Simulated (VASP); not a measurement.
# ZrH2 (Fm-3m) in VASP: a series of runs

The runs below take ZrH2 through relaxation of cell and atoms, with LDA.

Program: VASP 6.6.1. These are calculated values, not measurements. Logs are shortened: lines on timing, memory, paths and dates and some standing lists are left out, and cuts for length are marked.

### Step 1. The cell of the first run

It takes space group Fm-3m (No. 225, cubic). The conventional cell has a = 4.818 Å, b = 4.818 Å, c = 4.818 Å, α = 90.00°, β = 90.00°, γ = 90.00°. Within 2.8 Å of Zr (site symmetry m-3m) lie 8 H at 2.09 Å. Within 2.8 Å of H (site symmetry -43m) lie 4 Zr at 2.09 Å and 6 H at 2.41 Å.

### Step 2. Relaxation of cell and atoms, LDA

File INCAR:

```
ALGO     = Normal         # electronic algorithm
EDIFF    = 1E-7           # SCF threshold, eV
EDIFFG   = -0.01          # ionic threshold
ENCUT    = 500            # plane-wave cutoff, eV
GGA_COMPAT= F            
IBRION   = 2              # ionic algorithm
ISIF     = 3              # what is computed and relaxed
ISMEAR   = -1             # smearing method
LASPH    = T              # aspherical terms in the spheres
LCHARG   = F              # write CHGCAR
LREAL    = F              # projectors in reciprocal space
LWAVE    = F              # write WAVECAR
NELM     = 120            # most SCF steps
NELMIN   = 4            
NSW      = 100            # ionic steps
PREC     = Accurate       # precision mode
SIGMA    = 0.1            # smearing width, eV
```

File KPOINTS:

```
k-points
0
Gamma
  9 9 9
```

File POSCAR:

```
ZrH2
1.0
    0.0000000000      2.4092250000      2.4092250000
    2.4092250000      0.0000000000      2.4092250000
    2.4092250000      2.4092250000      0.0000000000
Zr H
1 2
Direct
    0.0000000000      0.0000000000      0.0000000000
    0.7500000000      0.7500000000      0.7500000000
    0.2500000000      0.2500000000      0.2500000000
```

Potentials or basis: VASP PAW LDA potentials, release 64 (Zr_sv, H).

Run with:

```sh
cat potpaw_LDA.64/Zr_sv/POTCAR potpaw_LDA.64/H/POTCAR > POTCAR
mpirun -np 1 vasp_std > vasp.out
```

OUTCAR:

```text
EDIFF = 1E-7
   EDIFFG = -0.01
   ENCUT = 500
   IBRION = 2
   ISIF = 3
   ISMEAR = -1
   LASPH = T
   LREAL = F
   NELM = 120
   NELMIN = 4
   NSW = 100
   PREC = Accurate

 ion  position               nearest neighbor table
   1  0.000  0.000  0.000-   2 2.09   2 2.09   2 2.09   2 2.09   3 2.09   3 2.09   3 2.09   3 2.09

   2  0.750  0.750  0.750-   1 2.09   1 2.09   1 2.09   1 2.09
   3  0.250  0.250  0.250-   1 2.09   1 2.09   1 2.09   1 2.09

  LATTYP: Found a face centered cubic cell.
 ALAT       =     4.8184500000

  Lattice vectors:

 A1 = (   0.0000000000,   2.4092250000,   2.4092250000)
 A2 = (   2.4092250000,   0.0000000000,   2.4092250000)
 A3 = (   2.4092250000,   2.4092250000,   0.0000000000)

Analysis of symmetry for initial positions (statically):
=====================================================================
 Subroutine PRICEL returns:
 Original cell was already a primitive cell.

 Routine SETGRP: Setting up the symmetry group for a
 face centered cubic supercell.

 Subroutine GETGRP returns: Found 48 space group operations
 (whereof 48 operations were pure point group operations)
 out of a pool of 48 trial point group operations.

The static configuration has the point symmetry O_h .

Analysis of symmetry for dynamics (positions and initial velocities):
=====================================================================
 Subroutine PRICEL returns:
 Original cell was already a primitive cell.

 Routine SETGRP: Setting up the symmetry group for a
 face centered cubic supercell.

 Subroutine GETGRP returns: Found 48 space group operations
 (whereof 48 operations were pure point group operations)
 out of a pool of 48 trial point group operations.

The dynamic configuration has the point symmetry O_h .

 Subroutine INISYM returns: Found 48 space group operations
 (whereof 48 operations are pure point group operations),
 and found     1 'primitive' translations

----------------------------------------------------------------------------------------

                                     Primitive cell

  volume of cell :      27.9680

  direct lattice vectors                    reciprocal lattice vectors
     0.000000000  2.409225000  2.409225000    -0.207535618  0.207535618  0.207535618
     2.409225000  0.000000000  2.409225000     0.207535618 -0.207535618  0.207535618
     2.409225000  2.409225000  0.000000000     0.207535618  0.207535618 -0.207535618

  length of vectors
     3.407158670  3.407158670  3.407158670     0.359462235  0.359462235  0.359462235

[... 104 lines left out ...]
  Fermi-wavevector in a.u.,A,eV,Ry     =   1.299861  2.456381 22.988919  1.689638
  Thomas-Fermi vector in A             =   2.431097
   LORBIT       =      0    0 simple, 1 ext, 2 COOP (PROOUT), +10 PAW based schemes
   GGA     = CA    functional components
   LHFCALC =     F    Hartree Fock is set to
   AEXX    =    0.0000 exact exchange contribution
   IVDW    =     0    specifies the selected vdW correction
   LEPSILON=     F    determine dielectric tensor
   LRPA    =     F    only Hartree local field effects (RPA)
 conjugate gradient relaxation of ions
 non-spin polarized calculation
  energy-cutoff  :      500.00
  volume of cell :       27.97
 maximum number of plane-waves:       725
 NGX is ok and might be reduce to    28

--------------------------------------- Ionic step        1  -------------------------------------------

 number of electron      14.0000000 magnetization

 Free energy of the ion-electron system (eV)
  ---------------------------------------------------
  ext. energy  EPLUGINS =         0.00000000
  ---------------------------------------------------
  free energy    TOTEN  =       -18.27779896 eV

  energy without entropy =      -18.23469819  energy(sigma->0) =      -18.25624858

------------------------ aborting loop because EDIFF is reached ----------------------------------------

  FORCE on cell =-STRESS in cart. coord.  units (eV):
  Direction    XX          YY          ZZ          XY          YZ          ZX
  --------------------------------------------------------------------------------------
  -------------------------------------------------------------------------------------
  Total       -1.1759777     -1.1759777     -1.1759777      0.0000000      0.0000000      0.0000000
  in kB      -67.3670586    -67.3670586    -67.3670586      0.0000000      0.0000000      0.0000000
  external PRESSURE =     -67.3670586 kB  Pullay stress =       0.0000000 kB
[... 61 lines left out ...]
--------------------------------------- Ionic step        3  -------------------------------------------

 number of electron      14.0000000 magnetization

 Free energy of the ion-electron system (eV)
  ---------------------------------------------------
  ext. energy  EPLUGINS =         0.00000000
  ---------------------------------------------------
  free energy    TOTEN  =       -18.30766270 eV

  energy without entropy =      -18.26660303  energy(sigma->0) =      -18.28713287

 E-fermi :   8.6851     XC(G=0): -11.5805

 val. band max:        8.6694382467   @ k =  -0.1111   0.1111   0.0000
 cond. band min:       8.7432093796   @ k =  -0.4444   0.1111   0.0000
 fundamental gap:      0.0737711328
 Fermi energy:         8.6851451842

 k-point     1 :       0.0000    0.0000    0.0000
  band No.  band energies     occupation
      1     -40.1521      2.00000
      2     -18.0202      2.00000
      3     -18.0202      2.00000
      4     -18.0202      2.00000
      5      -1.0289      2.00000
      6       7.4901      1.99999
      7       8.3360      1.94086
      8       8.3360      1.94086
      9       8.3360      1.94086
     10      11.0760      0.00000
     11      11.0760      0.00000
[... 309 lines left out ...]
 k-point    24 :       0.4444    0.4444    0.0000
  band No.  band energies     occupation
      1     -40.0270      2.00000
      2     -18.7693      2.00000
      3     -18.2695      2.00000
      4     -18.2695      2.00000
      5       2.0589      2.00000
      6       3.8554      2.00000
      7       5.6044      2.00000
      8      12.3754      0.00000
      9      12.3754      0.00000
     10      12.6575      0.00000
     11      16.1895      0.00000

 [... further k-points ...]

------------------------ aborting loop because EDIFF is reached ----------------------------------------

  FORCE on cell =-STRESS in cart. coord.  units (eV):
  Direction    XX          YY          ZZ          XY          YZ          ZX
  --------------------------------------------------------------------------------------
  -------------------------------------------------------------------------------------
  Total        0.0020552      0.0020552      0.0020552      0.0000000      0.0000000      0.0000000
  in kB        0.1237721      0.1237721      0.1237721      0.0000000      0.0000000      0.0000000
  external PRESSURE =       0.1237721 kB  Pullay stress =       0.0000000 kB
[... 18 lines left out ...]
  FREE ENERGIE OF THE ION-ELECTRON SYSTEM (eV)
  ---------------------------------------------------
  free  energy   TOTEN  =       -18.3076626987 eV

  energy  without entropy=      -18.2666030328  energy(sigma->0) =      -18.28713287

 reached required accuracy - stopping structural energy minimisation
```

CONTCAR:

```text
ZrH2
   1.00000000000000
     0.0000000000000000    2.3693842631634792    2.3693842631634792
     2.3693842631634792   -0.0000000000000000    2.3693842631634792
     2.3693842631634792    2.3693842631634792   -0.0000000000000000
  Zr              H
     1     2
Direct
     0.0000000000000000    0.0000000000000000    0.0000000000000000
     0.7500000000000000    0.7500000000000000    0.7500000000000000
     0.2500000000000000    0.2500000000000000    0.2500000000000000

  0.00000000E+00  0.00000000E+00  0.00000000E+00
  0.00000000E+00  0.00000000E+00  0.00000000E+00
  0.00000000E+00  0.00000000E+00  0.00000000E+00
```

It took 19 s on 1 thread of Intel Xeon Platinum 8559C (Emerald Rapids), shared host; peak memory 0.15 GiB.

What came out:

| Property | Result |
| --- | --- |
| Free energy | -18.3077 eV |
| Relaxed volume | 8.87 Å³/atom |
| Relaxed cell | a = 3.351 Å, b = 3.351 Å, c = 3.351 Å, α = 60.00°, β = 60.00°, γ = 60.00° |
| Space group after relaxing (to 0.1 Å) | Fm-3m (No. 225) |
| Energy gained by relaxing | 10.0 meV/atom |
| Ionic steps | 3 |
| Pressure after relaxing | 0.0 GPa |
| Band gap on the k mesh | zero (bands 7 and 8 overlap by 0.49 eV) |

The path:
```tsv
step	energy change (eV)	largest force (eV/Å)	pressure (GPa)	volume (Å³)
1	0.0000	0.0000	-6.74	27.97
2	-0.0292	0.0000	1.11	26.41
3	-0.0299	0.0000	0.01	26.60
```

Final structure:
```
CELL_PARAMETERS angstrom
0.00000 2.36938 2.36938
2.36938 0.00000 2.36938
2.36938 2.36938 0.00000
ATOMIC_POSITIONS crystal
Zr 0.00000 0.00000 0.00000
H 0.75000 0.75000 0.75000
H 0.25000 0.25000 0.25000
```

### Step 3. Relaxation of cell and atoms, LDA, target pressure 10 GPa, at which the enthalpy is minimised

File INCAR:

```
ALGO = Normal
EDIFF = 1E-7
EDIFFG = -0.01
ENCUT = 500
GGA_COMPAT = False
IBRION = 2
ISIF = 3
ISMEAR = -1
LASPH = True
LCHARG = False
LREAL = False
LWAVE = False
NELM = 120
NELMIN = 4
NSW = 100
PREC = Accurate
PSTRESS = 100.0
SIGMA = 0.1
```

KPOINTS is that of step 2.

POSCAR is that of step 2.

Potentials or basis: VASP PAW LDA potentials, release 64 (Zr_sv, H).

Run with:

```sh
cat potpaw_LDA.64/Zr_sv/POTCAR potpaw_LDA.64/H/POTCAR > POTCAR
mpirun -np 1 vasp_std > vasp.out
```

Wall time 20 s (1 thread of Intel Xeon Platinum 8559C (Emerald Rapids), shared host); peak memory 0.15 GiB.

The run converged. Its results:

- Free energy: -18.2615 eV
- Relaxed volume: 8.35 Å³/atom
- Relaxed cell: a = 3.285 Å, b = 3.285 Å, c = 3.285 Å, α = 60.00°, β = 60.00°, γ = 60.00°
- Space group after relaxing (to 0.1 Å): Fm-3m (No. 225)
- Energy change on relaxing (the run minimises the enthalpy): +5.4 meV/atom
- Ionic steps: 3
- Pressure after relaxing: 10.0 GPa
- Band gap on the k mesh: zero (bands 7 and 8 overlap by 0.52 eV)

The path:
| step | energy change (eV) | largest force (eV/Å) | pressure (GPa) | volume (Å³) |
| --- | --- | --- | --- | --- |
| 1 | 0.0000 | 0.0000 | -6.74 | 27.97 |
| 2 | 0.0873 | 0.0000 | 16.93 | 24.21 |
| 3 | 0.0163 | 0.0000 | 10.05 | 25.06 |

Final structure:
```yaml
crystal:
  lattice:
    - [0.00000, 2.32258, 2.32258]
    - [2.32258, 0.00000, 2.32258]
    - [2.32258, 2.32258, 0.00000]
  atoms:
    - { symbol: Zr, position: [0.00000, 0.00000, 0.00000] }
    - { symbol: H, position: [0.75000, 0.75000, 0.75000] }
    - { symbol: H, position: [0.25000, 0.25000, 0.25000] }
```

Levels at points of the mesh, in eV from the Fermi level:
```tsv
k point	band 3	band 4	band 5	band 6	band 7	band 8	band 9	band 10	band 11
(0.00, 0.00, 0.00)	-26.51	-26.51	-9.94	-1.23	-0.37	-0.37	-0.37	2.58	2.58
```

Caveat: the cell is relaxed towards a set pressure, so the run minimises the enthalpy, not the energy.

The gap in the log of VASP goes by the Fermi energy; the results here count the filled bands.